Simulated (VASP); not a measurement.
# Si2Mo (MoSi2 type) (I4/mmm) in VASP: notebook, part 2 of 2

VASP 6.6.1.

### Step 4. Single point, r2SCAN

File POSCAR:

```
Si2Mo
1.0
   -1.3419167316      1.3419167316      3.4493817088
    1.3419167316     -1.3419167316      3.4493817088
    1.3419167316      1.3419167316     -3.4493817088
Mo Si
1 2
Direct
    0.0000000000      0.0000000000      0.0000000000
    0.3299081148      0.3299081148      0.0000000000
   -0.3299081148     -0.3299081148      0.0000000000
```

File INCAR.step1:

```
SYSTEM = Si2Mo
PREC = Accurate
ENCUT = 520
ISMEAR = -1
SIGMA = 0.025
LREAL = .FALSE.
LASPH = .TRUE.
NELM = 80
NBANDS = 18
GGA = PE
ALGO = Normal
EDIFF = 1E-4
LWAVE = .TRUE.
LCHARG = .FALSE.
```

File INCAR.step2:

```
SYSTEM = Si2Mo
PREC = Accurate
ENCUT = 520
EDIFF = 1E-7
ISMEAR = -1
SIGMA = 0.025
LREAL = .FALSE.
LASPH = .TRUE.
NELM = 80
ALGO = Normal
ISIF = 2
LWAVE = .FALSE.
LCHARG = .TRUE.
METAGGA = R2SCAN
LMIXTAU = .TRUE.
LELF = .TRUE.
LVHAR = .TRUE.
NBANDS = 18
ISTART = 1
```

File KPOINTS:

```
Automatic mesh
0
G
  14 14 14
  0 0 0
```

Potentials or basis: VASP PAW PBE potentials, release 64 (Mo_sv, Si).

Command:

```
> cat potpaw_PBE.64/Mo_sv/POTCAR potpaw_PBE.64/Si/POTCAR > POTCAR
> cp INCAR.step1 INCAR
> mpirun -np 1 vasp_std > vasp.out
> cp INCAR.step2 INCAR
> mpirun -np 1 vasp_std > vasp.out
```

OUTCAR:

```text
SYSTEM = Si2Mo
   PREC = Accurate
   ENCUT = 520
   EDIFF = 1E-7
   ISMEAR = -1
   LREAL = .FALSE.
   LASPH = .TRUE.
   NELM = 80
   ISIF = 2
   METAGGA = R2SCAN
   ISTART = 1

 ion  position               nearest neighbor table
   1  0.000  0.000  0.000-   3 2.23   3 2.23   3 2.23   2 2.23   3 2.23   2 2.23   2 2.23   2 2.23
                             2 2.28   3 2.28
   2  0.330  0.330  0.000-   3 2.19   3 2.19   3 2.19   3 2.19   1 2.23   1 2.23   1 2.23   1 2.23
                             1 2.28   3 2.35
   3  0.670  0.670  0.000-   2 2.19   2 2.19   2 2.19   2 2.19   1 2.23   1 2.23   1 2.23   1 2.23
                             1 2.28   2 2.35

  LATTYP: Found a body centered tetragonal cell.
 ALAT       =     2.6838334632
 C/A-ratio  =     2.5704886358

  Lattice vectors:

 A1 = (  -1.3419167316,   1.3419167316,   3.4493817088)
 A2 = (   1.3419167316,  -1.3419167316,   3.4493817088)
 A3 = (   1.3419167316,   1.3419167316,  -3.4493817088)

Analysis of symmetry for initial positions (statically):
=====================================================================
 Subroutine PRICEL returns:
 Original cell was already a primitive cell.

 Routine SETGRP: Setting up the symmetry group for a
 body centered tetragonal supercell.

 Subroutine GETGRP returns: Found 16 space group operations
 (whereof 16 operations were pure point group operations)
 out of a pool of 16 trial point group operations.

The static configuration has the point symmetry D_4h.

Analysis of symmetry for dynamics (positions and initial velocities):
=====================================================================
 Subroutine PRICEL returns:
 Original cell was already a primitive cell.

 Routine SETGRP: Setting up the symmetry group for a
 body centered tetragonal supercell.

 Subroutine GETGRP returns: Found 16 space group operations
 (whereof 16 operations were pure point group operations)
 out of a pool of 16 trial point group operations.

[... 119 lines left out ...]
   IALGO  =     38    algorithm
   IMIX   =      4    mixing-type and parameters
     AMIX     =   0.40;   BMIX     =  1.00
     AMIX_MAG =   1.60;   BMIX_MAG =  1.00
  volume/ion in A,a.u.               =       8.28        55.89
  Fermi-wavevector in a.u.,A,eV,Ry     =   1.572045  2.970734 33.624418  2.471325
  Thomas-Fermi vector in A             =   2.673538
   LORBIT       =      0    0 simple, 1 ext, 2 COOP (PROOUT), +10 PAW based schemes
   METAGGA = R2SCAN    functional components
   LHFCALC =     F    Hartree Fock is set to
   AEXX    =    0.0000 exact exchange contribution
   IVDW    =     0    specifies the selected vdW correction
   LEPSILON=     F    determine dielectric tensor
   LRPA    =     F    only Hartree local field effects (RPA)
 non-spin polarized calculation
  energy-cutoff  :      520.00
  volume of cell :       24.85
 maximum number of plane-waves:       684
 NGX is ok and might be reduce to    30

 number of electron      22.0000000 magnetization

 Free energy of the ion-electron system (eV)
  ---------------------------------------------------
  ext. energy  EPLUGINS =         0.00000000
  ---------------------------------------------------
  free energy    TOTEN  =       -35.93509532 eV

  energy without entropy =      -35.93468959  energy(sigma->0) =      -35.93489246

 E-fermi :  21.0251     XC(G=0): -16.0833

 val. band max:       20.9912722807   @ k =  -0.4286   0.5000   0.4286
 cond. band min:      21.0499103030   @ k =  -0.3571   0.5000   0.2857
 fundamental gap:      0.0586380223
 Fermi energy:        21.0250586707

 k-point     1 :       0.0000    0.0000    0.0000
  band No.  band energies     occupation
      1     -41.3778      2.00000
      2     -15.4797      2.00000
      3     -14.5170      2.00000
      4     -14.5170      2.00000
      5       2.5563      2.00000
      6      10.7059      2.00000
[... 481 lines left out ...]
      5       5.4503      2.00000
      6      11.2257      2.00000
[... 10 lines left out ...]
     17      31.7805      0.00000
     18      33.5395      0.00000

 [... further k-points ...]

------------------------ aborting loop because EDIFF is reached ----------------------------------------

  FORCE on cell =-STRESS in cart. coord.  units (eV):
  Direction    XX          YY          ZZ          XY          YZ          ZX
  --------------------------------------------------------------------------------------
  -------------------------------------------------------------------------------------
  Total       44.3285614     44.3285614     44.3462221      0.0000000      0.0000000      0.0000000
  in kB     2858.5239580   2858.5239580   2859.6628057      0.0000000      0.0000000      0.0000000
  external PRESSURE =    2858.9035739 kB  Pullay stress =       0.0000000 kB

 VOLUME and BASIS-vectors are now :
 -----------------------------------------------------------------------------
  energy-cutoff  :      520.00
  volume of cell :       24.85
      direct lattice vectors                 reciprocal lattice vectors
    -1.341916732  1.341916732  3.449381709     0.000000000  0.372601361  0.144953514
     1.341916732 -1.341916732  3.449381709     0.372601361  0.000000000  0.144953514
     1.341916732  1.341916732 -3.449381709     0.372601361  0.372601361  0.000000000

 POSITION                                       TOTAL-FORCE (eV/Angst)
 -----------------------------------------------------------------------------------
      0.00000      0.00000      0.00000        -0.000000     -0.000000     -0.000000
      0.00000      0.00000      2.27596        -0.000000     -0.000000     -0.069046
      0.00000      0.00000      4.62281         0.000000      0.000000      0.069046
 -----------------------------------------------------------------------------------
    total drift:                               -0.000000     -0.000000      0.000000

  FREE ENERGIE OF THE ION-ELECTRON SYSTEM (eV)
  ---------------------------------------------------
  free  energy   TOTEN  =       -35.9350953190 eV

  energy  without entropy=      -35.9346895944  energy(sigma->0) =      -35.93489246
```

OSZICAR.step1:

```text
N       E                     dE             d eps       ncg     rms          rms(c)
DAV:   1     0.143541804396E+03    0.14354E+03   -0.11955E+04  8816   0.122E+03
DAV:   2    -0.116345162316E+02   -0.15518E+03   -0.15166E+03 10422   0.330E+02
DAV:   3    -0.146573161521E+02   -0.30228E+01   -0.30040E+01 10602   0.418E+01
DAV:   4    -0.146696910473E+02   -0.12375E-01   -0.12355E-01 10300   0.295E+00
DAV:   5    -0.146697495889E+02   -0.58542E-04   -0.58536E-04 10176   0.207E-01    0.593E+01
DAV:   6    -0.140581015928E+02    0.61165E+00   -0.18791E+00  9534   0.115E+01    0.247E+01
DAV:   7    -0.139417986013E+02    0.11630E+00   -0.10020E-01  9438   0.218E+00    0.882E+00
DAV:   8    -0.139256942220E+02    0.16104E-01   -0.15585E-02  9968   0.103E+00    0.416E-01
DAV:   9    -0.139253453593E+02    0.34886E-03   -0.64888E-04  9650   0.202E-01    0.256E-01
DAV:  10    -0.139252992747E+02    0.46085E-04   -0.15406E-04  7462   0.101E-01
   1 F= -.13925299E+02 E0= -.13925098E+02  d E =-.402479E-03
```

Run time: 19 min. Hardware: 1 thread of Intel Xeon 8259CL, shared host; peak memory 0.25 GiB.

What came out:

- Free energy: -35.9351 eV
- Pressure: 285.9 GPa
- Largest force: 0.069 eV/Å
- Band gap on the k mesh: zero (bands 11 and 12 overlap by 2.10 eV)

Forces on the atoms (eV/Å):
```
Mo   0.000  0.000  0.000
Si   0.000  0.000 -0.069
Si   0.000  0.000  0.069
```

Stress tensor (GPa, compression positive):
```
285.85   0.00   0.00
  0.00 285.85   0.00
  0.00   0.00 285.97
```

Levels at points of the mesh, in eV from the Fermi level:
```csv
k point,band 8,band 9,band 10,band 11,band 12,band 13,band 14,band 15
"(0.00, 0.00, 0.00)",-4.19,-4.19,-3.11,0.55,1.11,6.60,6.60,7.07
"(0.50, 0.00, 0.00)",-5.49,-5.27,-4.07,-1.41,4.48,4.59,4.81,7.76
"(0.50, 0.50, 0.00)",-6.88,-6.34,-4.96,0.11,4.03,5.17,5.30,5.92
"(0.50, 0.50, 0.50)",-4.80,-1.29,-1.29,0.26,0.26,1.42,5.70,6.27
```

Caveat: the cell stands under pressure; the PAW data sets were made with another functional, which shifts forces and pressure a little.

### Step 5. Single point, r2SCAN (13.36 Å³/atom)

This run uses another cell than the first one, of 13.36 Å³/atom.

File POSCAR:

```
Si2Mo
1.0
   -1.6007911199      1.6007911199      3.9095913888
    1.6007911199     -1.6007911199      3.9095913888
    1.6007911199      1.6007911199     -3.9095913888
Mo Si
1 2
Direct
    0.0000000000      0.0000000000      0.0000000000
    0.3352767861      0.3352767861      0.0000000000
   -0.3352767861     -0.3352767861      0.0000000000
```

File INCAR.step1:

```
PREC     = Accurate       # precision mode
ENCUT    = 520            # plane-wave cutoff, eV
ISMEAR   = -1             # smearing method
SIGMA    = 0.1            # smearing width, eV
LREAL    = False          # projectors in reciprocal space
LASPH    = True           # aspherical terms in the spheres
NELM     = 60             # most SCF steps
NBANDS   = 18             # bands
GGA      = PE             # functional
ALGO     = Normal         # electronic algorithm
EDIFF    = 1E-4           # SCF threshold, eV
LWAVE    = True           # write WAVECAR
LCHARG   = False          # write CHGCAR
```

File INCAR.step2:

```
PREC     = Accurate       # precision mode
ENCUT    = 520            # plane-wave cutoff, eV
EDIFF    = 1E-7           # SCF threshold, eV
ISMEAR   = -1             # smearing method
SIGMA    = 0.1            # smearing width, eV
LREAL    = False          # projectors in reciprocal space
LASPH    = True           # aspherical terms in the spheres
NELM     = 60             # most SCF steps
ALGO     = Normal         # electronic algorithm
ISIF     = 2              # what is computed and relaxed
LWAVE    = False          # write WAVECAR
LCHARG   = False          # write CHGCAR
METAGGA  = R2SCAN         # meta-GGA
LMIXTAU  = True         
NBANDS   = 18             # bands
ISTART   = 1
```

File KPOINTS:

```
Automatic mesh
0
Gamma
  14 14 14
```

Potentials or basis: VASP PAW PBE potentials, release 64 (Mo_sv, Si).

Command:

```
> cat potpaw_PBE.64/Mo_sv/POTCAR potpaw_PBE.64/Si/POTCAR > POTCAR
> cp INCAR.step1 INCAR
> mpirun -np 1 vasp_std > vasp.out
> cp INCAR.step2 INCAR
> mpirun -np 1 vasp_std > vasp.out
```

OUTCAR:

```text
PREC = Accurate
   ENCUT = 520
   EDIFF = 1E-7
   ISMEAR = -1
   LREAL = False
   LASPH = True
   NELM = 60
   ISIF = 2
   METAGGA = R2SCAN
   ISTART = 1

 ion  position               nearest neighbor table
   1  0.000  0.000  0.000-   3 2.60   3 2.60   3 2.60   2 2.60   3 2.60   2 2.60   2 2.60   2 2.60
                             2 2.62   3 2.62
   2  0.335  0.335  0.000-   3 2.58   1 2.60   1 2.60   1 2.60   1 2.60   1 2.62   3 2.63   3 2.63
                             3 2.63   3 2.63
   3  0.665  0.665  0.000-   2 2.58   1 2.60   1 2.60   1 2.60   1 2.60   1 2.62   2 2.63   2 2.63
                             2 2.63   2 2.63

[... 703 lines left out ...]
  --------------------------------------------------------------------------------------
  -------------------------------------------------------------------------------------
  Total        0.1088385      0.1088385      0.0926866      0.0000000      0.0000000     -0.0000000
  in kB        4.3514355      4.3514355      3.7056708      0.0000000      0.0000000     -0.0000000
  external PRESSURE =       4.1361806 kB  Pullay stress =       0.0000000 kB

 VOLUME and BASIS-vectors are now :
 -----------------------------------------------------------------------------
  energy-cutoff  :      520.00
  volume of cell :       40.07
      direct lattice vectors                 reciprocal lattice vectors
    -1.600791120  1.600791120  3.909591389     0.000000000  0.312345561  0.127890603
     1.600791120 -1.600791120  3.909591389     0.312345561  0.000000000  0.127890603
     1.600791120  1.600791120 -3.909591389     0.312345561  0.312345561  0.000000000

 POSITION                                       TOTAL-FORCE (eV/Angst)
 -----------------------------------------------------------------------------------
      0.00000      0.00000      0.00000         0.000000      0.000000      0.000000
      0.00000      0.00000      2.62159         0.000000      0.000000     -0.008122
      0.00000      0.00000      5.19759        -0.000000     -0.000000      0.008122
 -----------------------------------------------------------------------------------
    total drift:                               -0.000000      0.000000     -0.000000

  FREE ENERGIE OF THE ION-ELECTRON SYSTEM (eV)
  ---------------------------------------------------
  free  energy   TOTEN  =       -45.0199143003 eV

  energy  without entropy=      -45.0119227940  energy(sigma->0) =      -45.01591855
```

OSZICAR.step1:

```text
N       E                     dE             d eps       ncg     rms          rms(c)
DAV:   1     0.122764928016E+03    0.12276E+03   -0.11280E+04  8792   0.116E+03
DAV:   2    -0.208867317535E+02   -0.14365E+03   -0.14077E+03 10346   0.300E+02
DAV:   3    -0.241401210677E+02   -0.32534E+01   -0.32156E+01 10924   0.400E+01
DAV:   4    -0.241598626555E+02   -0.19742E-01   -0.19717E-01 10292   0.328E+00
DAV:   5    -0.241599917198E+02   -0.12906E-03   -0.12906E-03 10422   0.289E-01    0.217E+01
DAV:   6    -0.234159334351E+02    0.74406E+00   -0.57234E+00  9224   0.156E+01    0.477E+00
DAV:   7    -0.232920260445E+02    0.12391E+00   -0.86761E-01  9170   0.560E+00    0.454E+00
DAV:   8    -0.232579385704E+02    0.34087E-01   -0.97407E-02  9522   0.233E+00    0.450E-01
DAV:   9    -0.232572862188E+02    0.65235E-03   -0.19014E-03 10518   0.353E-01    0.250E-01
DAV:  10    -0.232572419643E+02    0.44255E-04   -0.50982E-04  9602   0.190E-01
   1 F= -.23257242E+02 E0= -.23252336E+02  d E =-.981205E-02
```

Wall time 28 min (1 thread of Intel Xeon 8259CL, shared host); peak memory 0.33 GiB.

What came out:

```
Free energy            : -45.0199 eV
Pressure               : 0.4 GPa
Largest force          : 0.008 eV/Å
Band gap on the k mesh : zero (bands 11 and 12 overlap by 1.03 eV)
```

Forces on the atoms (eV/Å):
```
Mo   0.000  0.000  0.000
Si   0.000  0.000 -0.008
Si   0.000  0.000  0.008
```

Caveat: the PAW data sets were made with another functional, which shifts forces and pressure a little.

### Step 6. Overview

| cell | smearing | gap on the mesh (eV) | pressure (GPa) | largest force (eV/Å) |
| --- | --- | --- | --- | --- |
| a = 3.937 Å, angles 140.1, 140.1, 57.6°, 3 atoms, atomic positions A | fermi-dirac 0.1 eV | none | 285.9 | 0.06 |
| a = 3.937 Å, angles 140.1, 140.1, 57.6°, 3 atoms, atomic positions A | fermi-dirac 0.025 eV | none | 285.9 | 0.07 |
| a = 4.518 Å, angles 138.5, 138.5, 60.1°, 3 atoms, atomic positions B | fermi-dirac 0.1 eV | none | 0.4 | 0.01 |

Alike in all rows: task single point; level r2SCAN; potentials or basis VASP PAW PBE potentials, release 64 (Mo_sv, Si); no spin polarisation; k mesh 14 × 14 × 14; cutoff (eV) 520.

Caveats: the PAW data sets were made with another functional, which shifts forces and pressure a little; the cell stands under pressure (at least some runs).

Total energies depend on the potentials used, so only differences within one code and one set of settings carry meaning.

The gap in the log of VASP goes by the Fermi energy; the results here count the filled bands.